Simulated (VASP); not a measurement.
A run of VASP 6.6.1 is set up as follows.

The input POSCAR:

```
TiSeS
1.0
    3.4883652942      0.0000000000      0.0000000000
   -1.7441826471      3.0210129625      0.0000000000
    0.0000000000      0.0000000000     30.3017340928
Ti S Se
1 1 1
Direct
    0.0000000000      0.0000000000      0.2999496141
    0.3333333333      0.6666666667      0.3436944745
    0.6666666667      0.3333333333      0.2473940256
```

File INCAR.step1:

```
PREC     = Accurate       # precision mode
ENCUT    = 400            # plane-wave cutoff, eV
EDIFF    = 1E-5           # SCF threshold, eV
ISMEAR   = -1             # smearing method
SIGMA    = 0.02           # smearing width, eV
LREAL    = False          # projectors in reciprocal space
LASPH    = True           # aspherical terms in the spheres
NELM     = 120            # most SCF steps
ALGO     = Normal         # electronic algorithm
ISIF     = 2              # what is computed and relaxed
LWAVE    = True           # write WAVECAR
LCHARG   = False          # write CHGCAR
LDIPOL   = True         
IDIPOL   = 3            
DIPOL    = 0.5 0.5 0.297
NBANDS   = 19             # bands
GGA      = PE             # functional
GGA_COMPAT= False        
NELMDL   = -8
```

INCAR.step2

```
PREC     = Accurate       # precision mode
ENCUT    = 400            # plane-wave cutoff, eV
EDIFF    = 1E-6           # SCF threshold, eV
ISMEAR   = -1             # smearing method
SIGMA    = 0.02           # smearing width, eV
LREAL    = False          # projectors in reciprocal space
LASPH    = True           # aspherical terms in the spheres
NELM     = 120            # most SCF steps
ALGO     = Normal         # electronic algorithm
ISIF     = 2              # what is computed and relaxed
LWAVE    = False          # write WAVECAR
LCHARG   = False          # write CHGCAR
LDIPOL   = True         
IDIPOL   = 3            
DIPOL    = 0.5 0.5 0.297
GGA      = PE             # functional
LHFCALC  = True           # exact exchange
AEXX     = 0.3            # exact-exchange fraction
HFSCREEN = 0.5            # screening, 1/A
PRECFOCK = Normal       
NBANDS   = 19             # bands
ISTART   = 1            
GGA_COMPAT= False
```

KPOINTS

```
Automatic mesh
0
Gamma
  6 6 1
```

Potentials or basis: VASP PAW PBE potentials, release 64 (Ti_sv, S, Se).

Run with:

```console
$ cat potpaw_PBE.64/Ti_sv/POTCAR potpaw_PBE.64/S/POTCAR potpaw_PBE.64/Se/POTCAR > POTCAR
$ cp INCAR.step1 INCAR
$ mpirun -np 1 vasp_std > vasp.out
$ cp INCAR.step2 INCAR
$ mpirun -np 1 vasp_std > vasp.out
```

(1) Estimate the band gap on the k mesh.

(2) Predict the largest force.

## Answers

(1) 0.12 eV (least direct gap 0.51 eV).

(2) 0.184 eV/Å.

Caveat: the PAW data sets were made with another functional, which shifts forces and pressure a little.

The VASP run behind this (3 atoms in its input) took 29 min on one MPI rank of Intel Xeon Platinum 8375C (Ice Lake). The host was shared with other jobs, which can slow a run.
